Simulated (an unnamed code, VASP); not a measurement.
## Zr5TiN6: VASP beside the unnamed code

```
Zr Ti N
1.0
     3.15507    0.00000    0.00000
    -1.57754    2.73238    0.00000
     0.00000    0.00000   16.31788
Zr Ti N
5 1 6
Direct
  0.33333 0.66667 0.66103
  0.33333 0.66667 0.00000
  0.33333 0.66667 0.33897
  0.66667 0.33333 0.83054
  0.66667 0.33333 0.16946
  0.66667 0.33333 0.50000
  0.00000 0.00000 0.57721
  0.00000 0.00000 0.91544
  0.00000 0.00000 0.25388
  0.00000 0.00000 0.74612
  0.00000 0.00000 0.08456
  0.00000 0.00000 0.42279
```

Alike in both runs: task single point; functional PBE; k mesh 6 × 6 × 1; occupations gaussian, width 0.1 eV; collinear spin.

|  | VASP | unnamed code |
| --- | --- | --- |
| version | VASP 6.6.1 | unnamed code |
| potentials or method | VASP PAW PBE potentials, release 64 (Zr_sv, Ti_sv, N) | scalar-relativistic, plane waves, PAW |
| plane-wave cutoff (eV) | 520 | 420 |
| valence electrons in the cell | 102 | 102 |

VASP gave:

* gap on the k mesh at the Fermi level (eV): none
* pressure (GPa): 0.2
* traceless stress, the component that is largest in VASP (GPa): 1.41
* rms of the force components (eV/Å): 0.024
* net moment per atom (μB): 0.00

Which values does the unnamed code return?

gap on the k mesh at the Fermi level (eV): none; pressure (GPa): -0.1; traceless stress, the component that is largest in VASP (GPa): 1.40; rms of the force components (eV/Å): 0.023; net moment per atom (μB): 0.00.

Atom by atom the forces differ by 0.002 eV/Å (rms over components). A gap of «none» marks a metal or a gap that the smearing closes. With one functional, cell and mesh, what is left measures potentials, basis and numerics. The unnamed code's warnings: seeded moment not kept.

The k mesh is coarse, so the values compare programs but aren't converged.

Cost of the runs:

- unnamed code: 3.9 s of wall time on 4 threads of an Intel Xeon 6975P-C (Granite Rapids), started by `dft run input.yaml --threads 4 --pin off --max-ram 8192MiB --backend cpu --events-out ev --progress --plain --runs-dir out`.

Each time is that of a single run on a host shared with other jobs, which can slow it. A time includes anything else that the run computed. The unnamed code was a development build. These times show the scale of the cost.
